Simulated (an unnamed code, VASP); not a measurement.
One calculation of Nb3Sn, two programs

The input POSCAR:

```
Nb3Sn
1.0
    5.3034316929      0.0000000000      0.0000000000
    0.0000000000      5.3034316929      0.0000000000
    0.0000000000      0.0000000000      5.3034316929
Nb Sn
6 2
Direct
    0.2500000000      0.0000000000      0.5000000000
    0.5000000000      0.7500000000      0.0000000000
    0.7500000000      0.0000000000      0.5000000000
    0.5000000000      0.2500000000      0.0000000000
    0.0000000000      0.5000000000      0.7500000000
    0.0000000000      0.5000000000      0.2500000000
    0.0000000000      0.0000000000      0.0000000000
    0.5000000000      0.5000000000      0.5000000000
```

The input INCAR.step1:

```
PREC = Accurate
ENCUT = 520
ISMEAR = 0
SIGMA = 0.05
LREAL = False
LASPH = True
NELM = 60
NBANDS = 63
GGA = PE
ALGO = Normal
EDIFF = 1E-4
LWAVE = True
LCHARG = False
```

The input INCAR.step2:

```
PREC = Accurate
ENCUT = 520
EDIFF = 1E-6
ISMEAR = 0
SIGMA = 0.05
LREAL = False
LASPH = True
NELM = 60
ALGO = Normal
ISIF = 2
LWAVE = False
LCHARG = False
METAGGA = R2SCAN
LMIXTAU = True
NBANDS = 63
ISTART = 1
```

Contents of KPOINTS:

```
Automatic mesh
0
Gamma
  6 6 6
```

Input for the unnamed code:

```yaml
crystal:
  lattice:
    - [5.3034316929, 0.0, 0.0]
    - [0.0, 5.3034316929, 0.0]
    - [0.0, 0.0, 5.3034316929]
  atoms:
    - { symbol: Nb, position: [0.25, 0.0, 0.5] }
    - { symbol: Nb, position: [0.5, 0.75, 0.0] }
    - { symbol: Nb, position: [0.75, 0.0, 0.5] }
    - { symbol: Nb, position: [0.5, 0.25, 0.0] }
    - { symbol: Nb, position: [0.0, 0.5, 0.75] }
    - { symbol: Nb, position: [0.0, 0.5, 0.25] }
    - { symbol: Sn, position: [0.0, 0.0, 0.0] }
    - { symbol: Sn, position: [0.5, 0.5, 0.5] }
basis:
  ecutwfc: 500
  ecutrho_ratio: 4
kpoints:
  mp_grid: { grid: [6, 6, 6] }
  band_path:
    path:
      - [[0.0, 0.0, 0.0], [0.0, 0.5, 0.0], [0.5, 0.5, 0.0], [0.0, 0.0, 0.0], [0.5, 0.5, 0.5], [0.0, 0.5, 0.0]]
      - [[0.5, 0.5, 0.5], [0.5, 0.5, 0.0]]
    npoints: 14
hamiltonian:
  xc: r2scan
scf:
  occupations: { method: gaussian, width: 0.05 }
  n_extra_bands: 38
output:
  forces: true
  stress: true
  eigenvalues: true
  populations: true
  dos: { projected: true, de: 0.02, nscf_kmesh: { grid: [9, 9, 9] } }
  bader: true
```

Alike in both runs: task single point; functional r2SCAN; k mesh 6 × 6 × 6; occupations gaussian, width 0.05 eV; no spin polarisation.

```csv
,VASP,unnamed code
version,VASP 6.6.1,unnamed code
potentials or method,"VASP PAW PBE potentials, release 64 (Nb_sv, Sn_d)","scalar-relativistic, plane waves, PAW"
plane-wave cutoff (eV),520,500
valence electrons in the cell,106,106
```

|  | VASP | unnamed code | unnamed code less VASP |
| --- | --- | --- | --- |
| gap on the k mesh at the Fermi level (eV) | none | none | - |
| pressure (GPa) | -0.1 | 0.0 | +0.10 |

VASP's potentials were made for PBE, not for r2SCAN. A gap of «none» marks a metal or a gap that the smearing closes. With one functional, cell and mesh, what is left measures potentials, basis and numerics.

Run times:

- unnamed code: 53 s of wall time on 4 threads of an Arm Neoverse V1, started by `dft run input.yaml --threads 4 --pin off --max-ram 10240MiB --backend cpu --events-out ev --progress --plain --runs-dir out`.

Each run was timed once on a shared host, so it is rough. A time includes anything else that the run computed. The unnamed code was a development build.
